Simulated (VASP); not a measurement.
PbS, 2 atoms in the cell. It takes space group Fm-3m (No. 225, cubic). Conventional cell: a = 5.931 Å, b = 5.931 Å, c = 5.931 Å, α = 90.00°, β = 90.00°, γ = 90.00°. Within 3.9 Å of Pb (site symmetry m-3m) lie 6 S at 2.97 Å. S (site symmetry m-3m) has 6 Pb at 2.97 Å within 3.9 Å. 

```yaml
Program: VASP 6.6.1
Task: single point
Functional: PBE
Potentials_or_basis: VASP PAW PBE potentials, release 64 (Pb_d, S)
Cutoff: 500 eV
k_mesh: 5 × 5 × 5
Occupations: gaussian, width 0.05 eV
Spin: no spin polarisation
Dipole_correction: no
Further_INCAR_settings: ALGO = Normal; EDIFF = 1e-06; NBANDS = 17
```

Potentials or basis: VASP PAW PBE potentials, release 64 (Pb_d, S).

Run with:

```bash
$ cat potpaw_PBE.64/Pb_d/POTCAR potpaw_PBE.64/S/POTCAR > POTCAR
$ mpirun -np 1 vasp_std > vasp.out
```

Hardware: 1 thread of Intel Xeon 8259CL, on a shared host.

Problem. Estimate the wall time of this run.

Solution. Run time: 17 s on 1 thread of Intel Xeon 8259CL (shared host), peak memory 0.17 GiB. Counts: scf iterations 12, k points 10.
